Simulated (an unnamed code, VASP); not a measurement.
## Sb in VASP and in the unnamed code

```
Sb
1.0
     2.14560    1.23876    3.65874
    -2.14560    1.23876    3.65874
     0.00000   -2.47753    3.65874
Sb
2
Cartesian
  0.0000 0.0000 2.5897
  0.0000 0.0000 8.3865
```

Alike in both runs: task single point; functional LDA; k mesh 9 × 9 × 9; occupations gaussian, width 0.03 eV; no spin polarisation.

|  | VASP | unnamed code |
| --- | --- | --- |
| version | VASP 6.6.1 | unnamed code |
| potentials or method | VASP PAW LDA potentials, release 64 (Sb), cutoff 520 eV | plane waves (420 eV) with PAW, scalar-relativistic |
| valence electrons in the cell | 10 | 30 |

```csv
,VASP,unnamed code,unnamed code less VASP
pressure (GPa),0.4,0.1,-0.28
"traceless stress, the component that is largest in VASP (GPa)",-0.09,-0.03,+0.053
```

LDA's correlation is that of Perdew and Zunger in VASP and of Perdew and Wang (1992) in the unnamed code. VASP's potentials hold 10 valence electrons a cell and the unnamed code's 30, so a difference there can come from the potentials and not from the codes.

Spin-orbit coupling is off throughout.

Cost of the runs:

|  | VASP | unnamed code |
| --- | --- | --- |
| wall time | not given | 5.4 s |
| run on | 1 core | 2 threads |
| processor | Intel Xeon 6975P-C (Granite Rapids) | Intel Xeon Platinum 8259CL (Skylake/Cascade Lake) |
| launch command | `mpirun -np 1 vasp_std > vasp.out` | `dft run input.yaml --threads 2 --pin off --max-ram 5120MiB --backend cpu --events-out ev --progress --plain --runs-dir out` |

Each run was timed once on a host shared with other jobs, which can slow it. A time includes anything else that the run computed. The unnamed code was a development build. These times show the scale of the cost.
